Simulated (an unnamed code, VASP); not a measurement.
# Mn in VASP and in the unnamed code

```
Mn
1.0
     2.09788   -4.06848    0.00000
     2.09788    4.06848    0.00000
     0.00000    0.00000    2.55570
Mn
4
Direct
  0.61706 0.38294 0.50047
  0.11706 0.88294 0.99953
  0.38294 0.61706 0.49953
  0.88294 0.11706 0.00047
```

Alike in both runs: functional PBEsol; k mesh 6 × 6 × 6; occupations gaussian, width 0.1 eV; no spin polarisation.

The unnamed code relaxed the structure, and its values are those at the end. VASP's run is a single point on that final structure, the one shown.

|  | VASP | unnamed code |
| --- | --- | --- |
| version | VASP 6.6.1 | unnamed code |
| potentials or method | VASP PAW PBE potentials, release 64 (Mn_sv) | scalar-relativistic, plane waves, PAW |
| plane-wave cutoff (eV) | 680 | 420 |
| valence electrons in the cell | 60 | 60 |

The unnamed code gave:

* gap on the k mesh at the Fermi level (eV): none
* pressure (GPa): 0.2
* rms of the force components (eV/Å): 0.014

Question: Estimate VASP's values.

Answer: gap on the k mesh at the Fermi level (eV): none; pressure (GPa): -0.6; rms of the force components (eV/Å): 0.091.

VASP's potentials were made for PBE, not for PBEsol. A gap of «none» marks a metal or a gap that the smearing closes.

The k mesh is coarse, so the values compare programs but aren't converged.
